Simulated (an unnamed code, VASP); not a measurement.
## Ta3AsAu2O13: VASP beside the unnamed code

The input INCAR:

```
SYSTEM = Ta3AsAu2O13
PREC = Accurate ; ENCUT = 520
EDIFF = 1E-6 ; ISMEAR = -1
SIGMA = 0.05 ; LREAL = Auto
LASPH = .TRUE. ; NELM = 150
ALGO = Normal ; ISIF = 2
LWAVE = .FALSE. ; LCHARG = .TRUE.
LMAXMIX = 4 ; LDAU = .TRUE.
LDAUTYPE = 2 ; LDAUL = 2 -1 2 -1
LDAUU = 6 0 6 0 ; LDAUJ = 0 0 0 0
LDAUPRINT = 1 ; GGA = PE
LVHAR = .TRUE. ; NBANDS = 84
KPAR = 2
```

File KPOINTS:

```
Automatic mesh
0
G
  4 4 3
  0 0 0
```

Contents of POSCAR:

```
Ta3AsAu2O13
1.0
    5.7238500000     -0.0074500000     -0.0040300000
    1.3027900000      6.2549900000      0.0056100000
    0.2757400000      1.3007400000      8.3675400000
Ta As Au O
3 1 2 13
Direct
    0.2171300000      0.3052100000      0.5843100000
    0.0332500000      0.1112300000      0.9985500000
    0.5824800000      0.6214500000      0.5048200000
    0.5870700000      0.8969100000      0.8304900000
    0.5800400000      0.0922800000      0.1861300000
    0.0448500000      0.8207700000      0.4468200000
    0.6620100000      0.6972600000      0.7108800000
    0.5163200000      0.1341800000      0.6962500000
    0.8509800000      0.8877300000      0.9193200000
    0.3446600000      0.8700300000      0.9465100000
    0.7301500000      0.2924000000      0.0309500000
    0.2462200000      0.2180900000      0.1107500000
    0.1290000000      0.0939800000      0.4910400000
    0.4803200000      0.3888700000      0.4349900000
    0.0596600000      0.2668500000      0.7859400000
    0.9333000000      0.5324000000      0.4564500000
    0.4997500000      0.8516100000      0.3497100000
    0.2525600000      0.6298800000      0.6247300000
    0.9187800000      0.9517500000      0.2263600000
```

The input input.yaml:

```yaml
crystal:
  lattice:
    - [5.72385, -0.00745, -0.00403]
    - [1.30279, 6.25499, 0.00561]
    - [0.27574, 1.30074, 8.36754]
  atoms:
    - { symbol: Ta, position: [0.21713, 0.30521, 0.58431] }
    - { symbol: Ta, position: [0.03325, 0.11123, 0.99855] }
    - { symbol: Ta, position: [0.58248, 0.62145, 0.50482] }
    - { symbol: As, position: [0.58707, 0.89691, 0.83049] }
    - { symbol: Au, position: [0.58004, 0.09228, 0.18613] }
    - { symbol: Au, position: [0.04485, 0.82077, 0.44682] }
    - { symbol: O, position: [0.66201, 0.69726, 0.71088] }
    - { symbol: O, position: [0.51632, 0.13418, 0.69625] }
    - { symbol: O, position: [0.85098, 0.88773, 0.91932] }
    - { symbol: O, position: [0.34466, 0.87003, 0.94651] }
    - { symbol: O, position: [0.73015, 0.2924, 0.03095] }
    - { symbol: O, position: [0.24622, 0.21809, 0.11075] }
    - { symbol: O, position: [0.129, 0.09398, 0.49104] }
    - { symbol: O, position: [0.48032, 0.38887, 0.43499] }
    - { symbol: O, position: [0.05966, 0.26685, 0.78594] }
    - { symbol: O, position: [0.9333, 0.5324, 0.45645] }
    - { symbol: O, position: [0.49975, 0.85161, 0.34971] }
    - { symbol: O, position: [0.25256, 0.62988, 0.62473] }
    - { symbol: O, position: [0.91878, 0.95175, 0.22636] }
kpoints:
  mp_grid: { grid: [4, 4, 3] }
scf:
  occupations: { method: fermi_dirac, width: 0.05 }
hamiltonian:
  xc: pbe
  pseudopotentials: { kind: all_electron, lapw: { basis_error: 0.003 } }
  hubbard:
    sites: [{ species: Au, l: d, u_eff: 6 }, { species: Ta, l: d, u_eff: 6 }]
    double_counting: fll
    projectors: ortho-atomic
output:
  forces: true
  stress: true
  eigenvalues: true
  hubbard: {}
```

Alike in both runs: task single point; functional PBE; k mesh 4 × 4 × 3; occupations fermi-dirac, width 0.05 eV; no spin polarisation; Hubbard terms Au d U = 6.0 eV, Ta d U = 6.0 eV.

|  | VASP | unnamed code |
| --- | --- | --- |
| version | VASP 6.6.1 | unnamed code |
| potentials or method | VASP PAW PBE potentials, release 64 (Ta_pv, As, Au, O), cutoff 520 eV | all-electron LAPW, scalar-relativistic |

|  | VASP | unnamed code | unnamed code less VASP |
| --- | --- | --- | --- |
| gap on the k mesh at the Fermi level (eV) | 1.44 | 1.44 | +0.005 |
| least direct gap on the mesh (eV) | 1.44 | 1.44 | +0.005 |
| pressure (GPa) | 4.3 | 2.4 | -1.97 |
| traceless stress, the component that is largest in VASP (GPa) | 0.72 | 0.27 | -0.448 |
| rms of the force components (eV/Å) | 0.536 | 0.137 | -0.3989 |

The programs project onto different local orbitals, so the same U acts differently, and such runs can settle in different states. Atom by atom the forces differ by 0.532 eV/Å (rms over components). The unnamed code ran all-electron here, and VASP with PAW potentials.

Spin-orbit coupling is off throughout. Noted on the unnamed code's run: U is the effective U less J, on atomic orbitals that reach past the spheres.

Run times:

- unnamed code: 9.5 min of wall time on 8 threads of an Intel Xeon Platinum 8488C (Sapphire Rapids), started by `dft run input.yaml --threads 8 --pin off --max-ram 24576MiB --backend cpu --events-out ev --progress --plain --runs-dir out`.

Each time is that of a single run on a host shared with other jobs, which can slow it. A time includes anything else that the run computed. The unnamed code was a development build.
